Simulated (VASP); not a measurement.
Wanted: the native input for a VASP 6.6.1 run.

```
Task                   : single point
Functional             : PBEsol
Potentials or basis    : VASP PAW PBE potentials, release 64 (Mg, H)
Cutoff                 : 520 eV
k mesh                 : 8 × 5 × 1
Occupations            : gaussian, width 0.1 eV
Spin                   : no spin polarisation
Dipole correction      : yes
Further INCAR settings : ALGO = Normal; EDIFF = 1e-07; NBANDS = 12
```

The structure of Mg4H lies in POSCAR:

```
Mg4H
1.0
    3.1881999939      0.0000000000      0.0000000000
    0.0000000000      5.1084658709      0.0000000000
    0.0000000000      0.0000000000     19.1358427726
Mg H
4 1
Direct
    0.0000000000      0.7500000000      0.2090318178
    0.5000000000      0.2500000000      0.2571276385
    0.5000000000      0.7500000000      0.3576109084
    0.0000000000      0.2500000000      0.3990335238
    0.3750000000      0.3750000000      0.4561859872
```

The input as run:

INCAR

```
ALGO     = Normal         # electronic algorithm
DIPOL    = 0.5 0.5 0.336
EDIFF    = 1E-7           # SCF threshold, eV
ENCUT    = 520            # plane-wave cutoff, eV
GGA      = PS             # functional
IDIPOL   = 3            
ISIF     = 2              # what is computed and relaxed
ISMEAR   = 0              # smearing method
LASPH    = True           # aspherical terms in the spheres
LCHARG   = True           # write CHGCAR
LDIPOL   = True         
LELF     = True           # ELF
LREAL    = False          # projectors in reciprocal space
LVACPOTAV= True         
LVHAR    = True         
LWAVE    = False          # write WAVECAR
NBANDS   = 12             # bands
NELM     = 60             # most SCF steps
PREC     = Accurate       # precision mode
SIGMA    = 0.1            # smearing width, eV
```

KPOINTS

```
k-points
0
Gamma
  8 5 1
```

Potentials or basis: VASP PAW PBE potentials, release 64 (Mg, H).

The run is started by

```bash
$ cat potpaw_PBE.64/Mg/POTCAR potpaw_PBE.64/H/POTCAR > POTCAR
$ mpirun -np 1 vasp_std > vasp.out
```

Results of the run:

The largest force is 0.863 eV/Å. The band gap on the k mesh is zero (an odd number of electrons rules out a gap without spin polarisation).

Caveat: the PAW data sets were made with another functional, which shifts forces and pressure a little.

Wall time 2 min on 1 thread of Intel Xeon 8481C, with other jobs on the host, peak memory 0.39 GiB.
